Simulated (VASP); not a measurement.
SiHg, 2 atoms in the cell. The structure is trigonal, space group R-3m (No. 166). The conventional cell has a = 3.602 Å, b = 3.602 Å, c = 11.145 Å, α = 90.00°, β = 90.00°, γ = 120.00°. Si (site symmetry -3m) has 6 Hg at 2.79 Å and 6 Si at 3.60 Å within 3.7 Å. Hg (site symmetry -3m) has 6 Si at 2.79 Å and 6 Hg at 3.60 Å within 3.7 Å. The cell was generated, and may not be a known phase.

```yaml
Program: VASP 6.6.1
Task: single point
Functional: PBE
Potentials_or_basis: VASP PAW PBE potentials, release 64 (Si, Hg)
Cutoff: 500 eV
k_mesh: 6 × 6 × 6
Occupations: gaussian, width 0.1 eV
Spin: no spin polarisation
Dipole_correction: no
Further_INCAR_settings: ALGO = Normal; EDIFF = 1e-06; NBANDS = 15
```

Potentials or basis: VASP PAW PBE potentials, release 64 (Si, Hg).

Launch:

```bash
$ cat potpaw_PBE.64/Si/POTCAR potpaw_PBE.64/Hg/POTCAR > POTCAR
$ mpirun -np 1 vasp_std > vasp.out
```

Hardware: 1 thread of Intel Xeon 8481C, with other jobs on the host.

Q: How long does it take, and how much memory?

A: Run time: 17 s on 1 thread of Intel Xeon 8481C, on a shared host, peak memory 0.18 GiB. Counts: scf iterations 11, k points 32.
